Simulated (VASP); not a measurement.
# RaBr2 (P-3m1) in VASP: further runs

Aim: see how the results for RaBr2 move with the level of theory and the settings. Levels: r2SCAN, PBE. Tasks: single point.

Everything below comes from runs of VASP 6.6.1. Logs are shortened: lines on timing, memory, paths and dates and some standing lists are left out, and cuts for length are marked.

### 1 The cell of the first run

It takes space group P-3m1 (No. 164, trigonal). Conventional cell: a = 5.135 Å, b = 5.135 Å, c = 7.787 Å, α = 90.00°, β = 90.00°, γ = 120.00°. Ra (site symmetry -3m) has 6 Br at 3.33 Å within 4.4 Å. Br (site symmetry 3m) has 3 Ra at 3.33 Å and 3 Br at 4.25 Å within 4.4 Å.

### 2 Single point, r2SCAN

POSCAR reads:

```
RaBr2
1.0
    5.1349001528      0.0000000000      0.0000000000
   -2.5674500764      4.4469539782      0.0000000000
    0.0000000000      0.0000000000      7.7869363137
Ra Br
1 2
Direct
    0.0000000000      0.0000000000      0.0000000000
    0.3333333333      0.6666666667      0.1959254847
    0.6666666667      0.3333333333      0.8040745153
```

INCAR.step1 reads:

```
PREC = Accurate ; ENCUT = 520
ISMEAR = 0 ; SIGMA = 0.05
LREAL = False ; LASPH = True
NELM = 100 ; NBANDS = 19
GGA = PE ; ALGO = Normal
EDIFF = 1E-4 ; LWAVE = True
LCHARG = False
```

INCAR.step2 reads:

```
PREC = Accurate ; ENCUT = 520
EDIFF = 1E-6 ; ISMEAR = 0
SIGMA = 0.05 ; LREAL = False
LASPH = True ; NELM = 100
ALGO = Normal ; ISIF = 2
LWAVE = False ; LCHARG = False
METAGGA = R2SCAN ; LMIXTAU = True
NBANDS = 19 ; ISTART = 1
```

KPOINTS reads:

```
Automatic mesh
0
Gamma
  6 6 4
```

Potentials or basis: VASP PAW PBE potentials, release 64 (Ra_sv, Br).

Started as:

```
$ cat potpaw_PBE.64/Ra_sv/POTCAR potpaw_PBE.64/Br/POTCAR > POTCAR
$ cp INCAR.step1 INCAR
$ mpirun -np 1 vasp_std > vasp.out
$ cp INCAR.step2 INCAR
$ mpirun -np 1 vasp_std > vasp.out
```

OUTCAR:

```text
PREC = Accurate
   ENCUT = 520
   EDIFF = 1E-6
   ISMEAR = 0
   LREAL = False
   LASPH = True
   NELM = 100
   ISIF = 2
   METAGGA = R2SCAN
   ISTART = 1

 ion  position               nearest neighbor table
   1  0.000  0.000  0.000-
   2  0.333  0.667  0.196-
   3  0.667  0.333  0.804-

  LATTYP: Found a hexagonal cell.
 ALAT       =     5.1349001528
 C/A-ratio  =     1.5164727808

  Lattice vectors:

 A1 = (   5.1349001528,   0.0000000000,   0.0000000000)
 A2 = (  -2.5674500764,   4.4469539782,   0.0000000000)
 A3 = (   0.0000000000,   0.0000000000,   7.7869363137)

Analysis of symmetry for initial positions (statically):
=====================================================================
 Subroutine PRICEL returns:
 Original cell was already a primitive cell.

 Routine SETGRP: Setting up the symmetry group for a
 hexagonal supercell.

 Subroutine GETGRP returns: Found 12 space group operations
 (whereof 12 operations were pure point group operations)
 out of a pool of 24 trial point group operations.

The static configuration has the point symmetry D_3d.

Analysis of symmetry for dynamics (positions and initial velocities):
=====================================================================
 Subroutine PRICEL returns:
 Original cell was already a primitive cell.

 Routine SETGRP: Setting up the symmetry group for a
 hexagonal supercell.

 Subroutine GETGRP returns: Found 12 space group operations
 (whereof 12 operations were pure point group operations)
 out of a pool of 24 trial point group operations.

The dynamic configuration has the point symmetry D_3d.

 Subroutine INISYM returns: Found 12 space group operations
 (whereof 12 operations are pure point group operations),
 and found     1 'primitive' translations

----------------------------------------------------------------------------------------

                                     Primitive cell

  volume of cell :     177.8121

  direct lattice vectors                    reciprocal lattice vectors
     5.134900153  0.000000000  0.000000000     0.194745754  0.112436513  0.000000000
    -2.567450076  4.446953978  0.000000000     0.000000000  0.224873027  0.000000000
     0.000000000  0.000000000  7.786936314     0.000000000  0.000000000  0.128420210

[... 74 lines left out ...]
 SYSTEM =  unknown system
   PREC   = accura    normal or accurate (medium, high low for compatibility)
   ISTART =      1    job   : 0-new  1-cont  2-samecut
   ICHARG =      0    charge: 1-file 2-atom 10-const
   ISPIN  =      1    spin polarized calculation?
   LNONCOLLINEAR =      F non collinear calculations
   LSORBIT =      F    spin-orbit coupling
   LASPH  =      T    aspherical Exc in radial PAW
   ENCUT  =  520.0 eV  38.22 Ry    6.18 a.u.   9.55  9.55 14.48*2*pi/ulx,y,z
   NELM   =    100;   NELMIN=  2; NELMDL=  0     # of ELM steps
   EDIFF  = 0.1E-05   stopping-criterion for ELM
   LREAL  =      F    real-space projection
   EDIFFG = 0.1E-04   stopping-criterion for IOM
   NSW    =      0    number of steps for IOM
   IBRION =     -1    ionic relax: 0-MD 1-quasi-New 2-CG
   NFREE  =      0    steps in history (QN), initial steepest desc. (CG)
   ISIF   =      2    stress and relaxation
   ISYM   =      2    0-nonsym 1-usesym 2-fastsym
   POTIM  = 0.5000    time-step for ionic-motion
   TEBEG  =    0.0;   TEEND  =   0.0 temperature during run
   PSTRESS=    0.0 pullay stress
   NELECT =      24.0000    total number of electrons
   NUPDOWN=      -1.0000    fix difference up-down
   EMIN   =  10.00;   EMAX   =-10.00  energy-range for DOS
[... 5 lines left out ...]
     AMIX     =   0.40;   BMIX     =  1.00
     AMIX_MAG =   1.60;   BMIX_MAG =  1.00
  volume/ion in A,a.u.               =      59.27       399.98
  Fermi-wavevector in a.u.,A,eV,Ry     =   0.839766  1.586927  9.594917  0.705207
  Thomas-Fermi vector in A             =   1.954038
   LORBIT       =      0    0 simple, 1 ext, 2 COOP (PROOUT), +10 PAW based schemes
   METAGGA = R2SCAN    functional components
   LHFCALC =     F    Hartree Fock is set to
   AEXX    =    0.0000 exact exchange contribution
   IVDW    =     0    specifies the selected vdW correction
   LEPSILON=     F    determine dielectric tensor
   LRPA    =     F    only Hartree local field effects (RPA)
 non-spin polarized calculation
 Gauss-broadening in eV      SIGMA  =   0.05
  energy-cutoff  :      520.00
  volume of cell :      177.81
 maximum number of plane-waves:      4841
 NGX is ok and might be reduce to    40
   NGX = 19   NGY = 19   NGZ = 29

 number of electron      23.9999997 magnetization

 Free energy of the ion-electron system (eV)
  ---------------------------------------------------
  ext. energy  EPLUGINS =         0.00000000
  ---------------------------------------------------
  free energy    TOTEN  =       -98.06343054 eV

  energy without entropy =      -98.06343054  energy(sigma->0) =      -98.06343054

 E-fermi :  -2.4883     XC(G=0):  -6.2645

 val. band max:       -2.7834272324   @ k =   0.1667  -0.0000   0.0000
 cond. band min:       2.3098740596   @ k =   0.0000   0.0000   0.0000
 fundamental gap:      5.0933012920
 Fermi energy:        -2.4882648205

 k-point     1 :       0.0000    0.0000    0.0000
  band No.  band energies     occupation
      1     -30.8015      2.00000
      2     -15.5449      2.00000
      3     -15.5439      2.00000
      4     -12.0886      2.00000
      5     -12.0886      2.00000
      6     -11.9845      2.00000
[... 505 lines left out ...]
      6     -12.0183      2.00000
[... 11 lines left out ...]
     18       5.6851      0.00000
     19       6.3557      0.00000

------------------------ aborting loop because EDIFF is reached ----------------------------------------

  FORCE on cell =-STRESS in cart. coord.  units (eV):
  Direction    XX          YY          ZZ          XY          YZ          ZX
  --------------------------------------------------------------------------------------
  -------------------------------------------------------------------------------------
  Total       -0.1061169     -0.1061169     -0.1184206      0.0000000      0.0000000      0.0000000
  in kB       -0.9561673     -0.9561673     -1.0670295      0.0000000      0.0000000      0.0000000
  external PRESSURE =      -0.9931214 kB  Pullay stress =       0.0000000 kB

 VOLUME and BASIS-vectors are now :
 -----------------------------------------------------------------------------
  energy-cutoff  :      520.00
  volume of cell :      177.81
      direct lattice vectors                 reciprocal lattice vectors
     5.134900153  0.000000000  0.000000000     0.194745754  0.112436513  0.000000000
    -2.567450076  4.446953978  0.000000000     0.000000000  0.224873027  0.000000000
     0.000000000  0.000000000  7.786936314     0.000000000  0.000000000  0.128420210

 POSITION                                       TOTAL-FORCE (eV/Angst)
 -----------------------------------------------------------------------------------
      0.00000      0.00000      0.00000         0.000000      0.000000      0.000000
     -0.00000      2.96464      1.52566        -0.000000      0.000000     -0.003834
      2.56745      1.48232      6.26128         0.000000     -0.000000      0.003834
 -----------------------------------------------------------------------------------
    total drift:                                0.000000     -0.000000      0.000000

  FREE ENERGIE OF THE ION-ELECTRON SYSTEM (eV)
  ---------------------------------------------------
  free  energy   TOTEN  =       -98.0634305381 eV

  energy  without entropy=      -98.0634305381  energy(sigma->0) =      -98.06343054
```

OSZICAR.step1:

```text
N       E                     dE             d eps       ncg     rms          rms(c)
DAV:   1     0.195614440816E+03    0.19561E+03   -0.88389E+03   912   0.101E+03
DAV:   2     0.116921525313E+02   -0.18392E+03   -0.17814E+03  1395   0.199E+02
DAV:   3    -0.107484203666E+02   -0.22441E+02   -0.22390E+02  1072   0.795E+01
DAV:   4    -0.112986563617E+02   -0.55024E+00   -0.54967E+00  1455   0.148E+01
DAV:   5    -0.113125890161E+02   -0.13933E-01   -0.13932E-01  1359   0.168E+00    0.935E+00
DAV:   6    -0.109704064976E+02    0.34218E+00   -0.64578E-01  1078   0.315E+00    0.554E+00
DAV:   7    -0.109546805498E+02    0.15726E-01   -0.49212E-01  1199   0.286E+00    0.230E+00
DAV:   8    -0.109668545482E+02   -0.12174E-01   -0.38724E-02  1136   0.115E+00    0.469E-01
DAV:   9    -0.109655393215E+02    0.13152E-02   -0.12800E-02  1061   0.519E-01    0.469E-01
DAV:  10    -0.109665280722E+02   -0.98875E-03   -0.14766E-03  1033   0.225E-01    0.150E-01
DAV:  11    -0.109667079402E+02   -0.17987E-03   -0.12809E-04   894   0.716E-02    0.157E-01
DAV:  12    -0.109667441800E+02   -0.36240E-04   -0.92567E-05   792   0.624E-02
   1 F= -.10966744E+02 E0= -.10966744E+02  d E =-.123384E-13
```

Wall time 3.4 min (1 thread of Intel Xeon Platinum 8488C (Sapphire Rapids), shared host); peak memory 0.38 GiB.

What came out:

```yaml
Free_energy: -98.0634 eV
Pressure: -0.1 GPa
Largest_force: 0.004 eV/Å
Band_gap_on_the_k_mesh: 5.09 eV (least direct gap 5.12 eV)
```

Forces in eV/Å, atoms in the order of the input:
```
Ra   0.000  0.000  0.000
Br   0.000  0.000 -0.004
Br   0.000  0.000  0.004
```

Caveat: the PAW data sets were made with another functional, which shifts forces and pressure a little; spin-orbit coupling is left out, which moves the levels of the heavy elements. A k mesh can miss the band edges.

### 3 Single point, PBE

INCAR reads:

```
SYSTEM = RaBr2
PREC     = Accurate       ! precision mode
ENCUT    = 520            ! plane-wave cutoff, eV
EDIFF    = 1E-6           ! SCF threshold, eV
ISMEAR   = 0              ! smearing method
SIGMA    = 0.05           ! smearing width, eV
LREAL    = .False.        ! projectors in reciprocal space
LASPH    = .True.         ! aspherical terms in the spheres
NELM     = 100            ! most SCF steps
ALGO     = Normal         ! electronic algorithm
ISIF     = 2              ! what is computed and relaxed
LWAVE    = .False.        ! write WAVECAR
LCHARG   = .False.        ! write CHGCAR
GGA      = PE             ! functional
NBANDS   = 19             ! bands
```

KPOINTS reads:

```
Automatic mesh
0
Gamma
  6 6 4
  0 0 0
```

POSCAR reads:

```
RaBr2
1.0
    5.0298706133      0.0000000000      0.0000000000
   -2.5149353067      4.3559957289      0.0000000000
    0.0000000000      0.0000000000      8.1142252347
Ra Br
1 2
Direct
    0.0000000000      0.0000000000      0.0000000000
    0.3333333333      0.6666666667      0.2520000000
    0.6666666667      0.3333333333      0.7480000000
```

Potentials or basis: VASP PAW PBE potentials, release 64 (Ra_sv, Br).

Started as:

```
$ cat potpaw_PBE.64/Ra_sv/POTCAR potpaw_PBE.64/Br/POTCAR > POTCAR
$ mpirun -np 1 vasp_std > vasp.out
```

Run time: 66 s. Hardware: 1 thread of Intel Xeon Platinum 8488C (Sapphire Rapids), shared host; peak memory 0.35 GiB.

The run converged. Its results:

* Free energy: -10.5462 eV
* Pressure: -2.2 GPa
* Largest force: 0.913 eV/Å
* Band gap on the k mesh: 3.89 eV

Forces in eV/Å, atoms in the order of the input:
```
Ra   0.000  0.000  0.000
Br   0.000  0.000 -0.913
Br   0.000  0.000  0.913
```

Stress tensor (GPa, compression positive):
```
-1.53  0.00  0.00
 0.00 -1.53  0.00
 0.00  0.00 -3.43
```

Levels at points of the mesh, in eV from the valence-band top:
| k point | band 10 | band 11 | band 12 | band 13 | band 14 | band 15 |
| --- | --- | --- | --- | --- | --- | --- |
| (0.00, 0.00, 0.00) | -0.02 | -0.02 | 0.00 | 3.89 | 5.53 | 5.66 |
| (0.50, 0.00, 0.00) | -0.31 | -0.21 | -0.14 | 4.60 | 6.27 | 6.56 |
| (0.00, 0.00, 0.50) | -0.27 | -0.05 | -0.05 | 4.42 | 5.54 | 5.64 |
| (0.50, 0.00, 0.50) | -0.37 | -0.09 | -0.08 | 4.64 | 6.04 | 6.59 |

Caveat: spin-orbit coupling is left out, which moves the levels of the heavy elements; this functional lacks dispersion, which binds layers or chains, so the pressure and a relaxed spacing across them are unreliable. A k mesh can miss the band edges.
